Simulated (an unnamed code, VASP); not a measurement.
ZnSn4N: VASP beside the unnamed code

The input INCAR:

```
PREC     = Accurate       # precision mode
ENCUT    = 600            # plane-wave cutoff, eV
EDIFF    = 1E-7           # SCF threshold, eV
ISMEAR   = 0              # smearing method
SIGMA    = 0.1            # smearing width, eV
LREAL    = F              # projectors in reciprocal space
LASPH    = T              # aspherical terms in the spheres
NELM     = 120            # most SCF steps
ALGO     = Normal         # electronic algorithm
ISIF     = 3              # what is computed and relaxed
LWAVE    = F              # write WAVECAR
LCHARG   = F              # write CHGCAR
GGA      = PE             # functional
IBRION   = 2              # ionic algorithm
NSW      = 90             # ionic steps
EDIFFG   = -0.04          # ionic threshold
GGA_COMPAT= F            
NELMIN   = 4
```

Contents of KPOINTS:

```
regular mesh
0
Gamma
  4 4 4
```

Contents of POSCAR:

```
ZnSn4N
1.0
    0.0000000000      3.9910613800      3.9910613800
    3.9910613800      0.0000000000      3.9910613800
    3.9910613800      3.9910613800      0.0000000000
Zn Sn N
1 4 1
Direct
    0.0000000000      0.0000000000      0.0000000000
    0.1309999200      0.6230000300      0.6230000300
    0.6230000300      0.6230000300      0.6230000300
    0.6230000300      0.1309999200      0.6230000300
    0.6230000300      0.6230000300      0.1309999200
    0.2500000000      0.2500000000      0.2500000000
```

Input for the unnamed code:

```yaml
crystal:
  lattice:
    - [0.0, 3.99106138, 3.99106138]
    - [3.99106138, 0.0, 3.99106138]
    - [3.99106138, 3.99106138, 0.0]
  atoms:
    - { symbol: Zn, position: [0.0, 0.0, 0.0] }
    - { symbol: Sn, position: [0.13099992, 0.62300003, 0.62300003] }
    - { symbol: Sn, position: [0.62300003, 0.62300003, 0.62300003] }
    - { symbol: Sn, position: [0.62300003, 0.13099992, 0.62300003] }
    - { symbol: Sn, position: [0.62300003, 0.62300003, 0.13099992] }
    - { symbol: "N", position: [0.25, 0.25, 0.25] }
basis:
  ecutwfc: 420
kpoints:
  mp_grid: { grid: [4, 4, 4] }
hamiltonian:
  xc: pbe
scf:
  occupations: { method: gaussian, width: 0.1 }
  lower_state_search: "off"
output:
  forces: true
  stress: true
  eigenvalues: true
relax:
  adjacent_minimum: "off"
  f_tol: 0.04
  max_steps: 70
  cell: { stress_tol: 0.4 }
```

Change from the starting cell: species swapped into the LuNi4Sn type (F-43m, No. 216).

Alike in both runs: task relaxation of cell and atoms; functional PBE; k mesh 4 × 4 × 4; occupations gaussian, width 0.1 eV; no spin polarisation.

|  | VASP | unnamed code |
| --- | --- | --- |
| version | VASP 6.6.1 | unnamed code |
| potentials or method | VASP PAW PBE potentials, release 64 (Zn, Sn_d, N) | scalar-relativistic, plane waves, PAW |
| plane-wave cutoff (eV) | 600 | 420 |
| valence electrons in the cell | 73 | 73 |

|  | VASP | unnamed code | unnamed code less VASP |
| --- | --- | --- | --- |
| gap on the k mesh at the Fermi level, each at its own relaxed structure (eV) | none | none | - |
| relaxed volume (Å³/atom) | 26.05 | 25.92 | -0.128 |
| relaxed length of the cell vector where the two differ most in proportion (Å) | 6.046 | 6.036 | -0.0099 |

A gap of «none» marks a metal or a gap that the smearing closes.

Noted on VASP's run: the volume moved by over 15 %.

Time and hardware:

|  | VASP | unnamed code |
| --- | --- | --- |
| wall time | not given | 25 s |
| run on | 1 core | 1 thread |
| processor | Intel Xeon 8259CL | Intel Xeon at 2.7 GHz |
| launch command | `mpirun -np 1 vasp_std > vasp.out` | `dft run input.yaml --threads 1 --pin off --max-ram 2560MiB --backend cpu --events-out ev --progress --plain --runs-dir out` |

Each time is that of a single run on a shared host, so it is rough. The unnamed code's time covers its whole relaxation, of 5 steps. The unnamed code was a development build.
